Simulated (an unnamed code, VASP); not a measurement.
# Two plane-wave programs on CsGe3Cl

```
Cs Ge Cl
1.0
     5.06979    0.00000    0.00000
     0.00000    5.06979    0.00000
     0.00000    0.00000    5.06979
Cs Ge Cl
1 3 1
Direct
  0.00000 0.00000 0.00000
  0.00000 0.50000 0.50000
  0.50000 0.00000 0.50000
  0.50000 0.50000 0.00000
  0.50000 0.50000 0.50000
```

Change from the starting cell: species swapped into the ScRu3C type (Pm-3m, No. 221).

Alike in both runs: task relaxation of cell and atoms; functional PBE; k mesh 4 × 4 × 4; occupations gaussian, width 0.1 eV; no spin polarisation.

|  | VASP | unnamed code |
| --- | --- | --- |
| version | VASP 6.6.1 | unnamed code |
| potentials or method | VASP PAW PBE potentials, release 64 (Cs_sv, Ge_d, Cl) | scalar-relativistic, plane waves, PAW |
| plane-wave cutoff (eV) | 600 | 420 |
| valence electrons in the cell | 58 | 58 |

The unnamed code gave:

| Item | Value |
| --- | --- |
| gap on the k mesh at the Fermi level, each at its own relaxed structure (eV) | none |
| relaxed volume (Å³/atom) | 30.48 |
| relaxed length of the cell vector where the two differ most in proportion (Å) | 5.342 |

Question: What did VASP give for the same quantities?

Answer: gap on the k mesh at the Fermi level, each at its own relaxed structure (eV): none; relaxed volume (Å³/atom): 31.10; relaxed length of the cell vector where the two differ most in proportion (Å): 5.378.

A gap of «none» marks a metal or a gap that the smearing closes.

Spin-orbit coupling is off throughout. Noted on VASP's run: the volume moved by over 15 %.

Run times:

- unnamed code: 6.8 s of wall time on 1 thread of an AMD EPYC 9R14 (Zen 4), started by `dft run input.yaml --threads 1 --pin off --max-ram 2560MiB --backend cpu --events-out ev --progress --plain --runs-dir out`.

Each time is that of a single run on a host shared with other jobs, which can slow it. The unnamed code's time covers its whole relaxation, of 4 steps. The unnamed code was a development build.
